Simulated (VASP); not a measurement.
Here is a VASP 6.6.1 calculation.

INCAR

```
PREC = Accurate
ENCUT = 520
EDIFF = 1E-7
ISMEAR = 0
SIGMA = 0.05
LREAL = Auto
LASPH = T
NELM = 80
ALGO = Normal
ISIF = 2
LWAVE = F
LCHARG = F
GGA = PE
NBANDS = 52
NELECT = 74.0
```

KPOINTS

```
regular mesh
0
Gamma
  2 2 2
```

File POSCAR:

```
CuSi16
1.0
    0.0000000000      5.4300000000      5.4300000000
    5.4300000000      0.0000000000      5.4300000000
    5.4300000000      5.4300000000      0.0000000000
Si Cu
16 1
Direct
   -0.0122291897     -0.0131542357     -0.0136488950
    0.1050733886      0.1110168508      0.1168910681
    0.0082825046      0.0040942910      0.4845771639
    0.1284578269      0.1282121547      0.6135285451
    0.0095488029      0.4799633517      0.0056539595
    0.1274528545      0.6134388582      0.1278401473
    0.0076233886      0.5009941068      0.5000427256
    0.1405465930      0.6184611418      0.6219793738
    0.4761077348      0.0079104972      0.0080011050
    0.6126022099      0.1262502762      0.1270163904
    0.5023212707      0.0065676796      0.4991231123
    0.6184270718      0.1376219153      0.6239156538
    0.5011449355      0.4988469613      0.0054902394
    0.6195260589      0.6217560773      0.1362523941
    0.5135499079      0.5088073665      0.5067701657
    0.6336623389      0.6333848066      0.6331302947
    0.8368161142      0.8388122468      0.8424061694
```

Potentials or basis: VASP PAW PBE potentials, release 64 (Si, Cu).

Command:

```console
$ cat potpaw_PBE.64/Si/POTCAR potpaw_PBE.64/Cu/POTCAR > POTCAR
$ mpirun -np 1 vasp_std > vasp.out
```

What does it give for the largest force?

0.071 eV/Å.

Forces on the atoms (eV/Å):
```
Si   0.000  0.008  0.005
Si   0.014 -0.008  0.019
Si  -0.020 -0.018  0.007
Si   0.000  0.005 -0.010
Si  -0.014  0.024 -0.014
Si  -0.008 -0.005 -0.003
Si   0.002  0.006 -0.007
Si  -0.010 -0.020 -0.001
Si   0.024 -0.011 -0.008
Si  -0.009 -0.003 -0.001
Si  -0.004  0.006 -0.012
Si  -0.007 -0.001 -0.001
Si   0.012  0.018  0.021
Si   0.007 -0.001 -0.034
Si  -0.024 -0.018 -0.008
Si  -0.006 -0.011 -0.001
Cu   0.042  0.028  0.049
```

Caveat: the k points lie up to 0.50 Å⁻¹ apart; the cell carries a net charge on a neutralising background, which shifts energy and pressure.

The PBE single point behind this (17 atoms in its input) took 5.1 min of wall time on one MPI rank of Intel Xeon Platinum 8488C (Sapphire Rapids). The host was shared with other jobs.
